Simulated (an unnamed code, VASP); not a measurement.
## KCoF3: VASP beside the unnamed code

```xyz
5
Lattice="4.0710 0.0000 0.0000 0.0000 4.0710 0.0000 0.0000 0.0000 4.0710" Properties=species:S:1:pos:R:3 pbc="T T T"
K     0.0000    0.0000    0.0000
Co    2.0355    2.0355    2.0355
F     0.0000    2.0355    2.0355
F     2.0355    0.0000    2.0355
F     2.0355    2.0355    0.0000
```

Alike in both runs: task single point; functional LDA; k mesh 5 × 5 × 5; occupations gaussian, width 0.05 eV; collinear spin; Hubbard terms Co d U = 3.0 eV.

|  | VASP | unnamed code |
| --- | --- | --- |
| version | VASP 6.6.1 | unnamed code |
| potentials or method | VASP PAW LDA potentials, release 64 (K_sv, Co, F) | scalar-relativistic, plane waves, PAW |
| plane-wave cutoff (eV) | 520 | 420 |
| valence electrons in the cell | 39 | 47 |

|  | VASP | unnamed code | unnamed code less VASP |
| --- | --- | --- | --- |
| pressure (GPa) | -7.6 | -5.3 | +2.32 |
| net moment per atom (μB) | 0.60 | 0.60 | 0.000 |
| size of the moment on the site where the two differ most (μB) | 2.75 | 2.60 | -0.154 |

LDA's correlation is that of Perdew and Zunger in VASP and of Perdew and Wang (1992) in the unnamed code. Site moments also hang on the region over which each program counts them. The programs project onto different local orbitals, so the same U acts differently, and such runs can settle in different states. VASP's potentials hold 39 valence electrons a cell and the unnamed code's 47, so a difference there can come from the potentials and not from the codes. The unnamed code's warnings: specified occupation not kept, symmetry narrowed by occupation matrices.

Time and hardware:

- unnamed code: 44 s of wall time on 4 threads of an AMD EPYC 7B13 (Zen 3), started by `dft run input.yaml --threads 4 --pin off --max-ram 6144MiB --backend cpu --events-out ev --progress --plain --runs-dir out`.

Each time is that of a single run on a host shared with other jobs, which can slow it. A time includes anything else that the run computed. The unnamed code was a development build.
